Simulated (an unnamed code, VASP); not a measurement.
**SiO2: VASP beside the unnamed code**

```
CELL_PARAMETERS angstrom
5.06052 0.00000 0.00000
-2.53026 4.38254 0.00000
0.00000 0.00000 5.54135
ATOMIC_POSITIONS crystal
Si 0.50000 0.00000 0.00000
Si 0.50000 0.50000 0.66667
Si 0.00000 0.50000 0.33333
O 0.20861 0.79139 0.16667
O 0.20861 0.41721 0.50000
O 0.41721 0.20861 0.83333
O 0.79139 0.20861 0.16667
O 0.79139 0.58279 0.50000
O 0.58279 0.79139 0.83333
```

Alike in both runs: task relaxation of cell and atoms; functional r2SCAN; dispersion D3(BJ); k mesh 6 × 6 × 5; occupations fermi-dirac, width 0.05 eV; no spin polarisation.

|  | VASP | unnamed code |
| --- | --- | --- |
| version | VASP 6.6.1 | unnamed code |
| potentials or method | VASP PAW PBE potentials, release 64 (Si, O) | unnamed-code PAW |
| plane-wave cutoff (eV) | 660 | 500 |
| valence electrons in the cell | 48 | 48 |

```csv
,VASP,unnamed code,unnamed code less VASP
"gap on the k mesh at the Fermi level, each at its own relaxed structure (eV)",6.32,6.31,-0.004
relaxed volume (Å³/atom),13.57,13.57,0.000
relaxed length of the cell vector where the two differ most in proportion (Å),5.532,5.534,+0.0027
```

VASP's potentials were made for PBE, not for r2SCAN.

Noted on the unnamed code's run: odd divisions of the mesh miss points on the zone boundary, where band edges often lie, so the gap on the mesh can be too wide; the plane-wave basis is chosen anew once the cell has moved, so the energies of steps on either side of that aren't comparable.

Time and hardware:

- unnamed code: 30 s of wall time on 4 threads of an Arm Neoverse V2, started by `dft run input.yaml --threads 4 --pin off --max-ram 11264MiB --backend cpu --events-out ev --progress --plain --runs-dir out`.

Each time is that of a single run on a host shared with other jobs, which can slow it. The unnamed code's time covers its whole relaxation, of 6 steps. The unnamed code was a development build. These times show the scale of the cost.
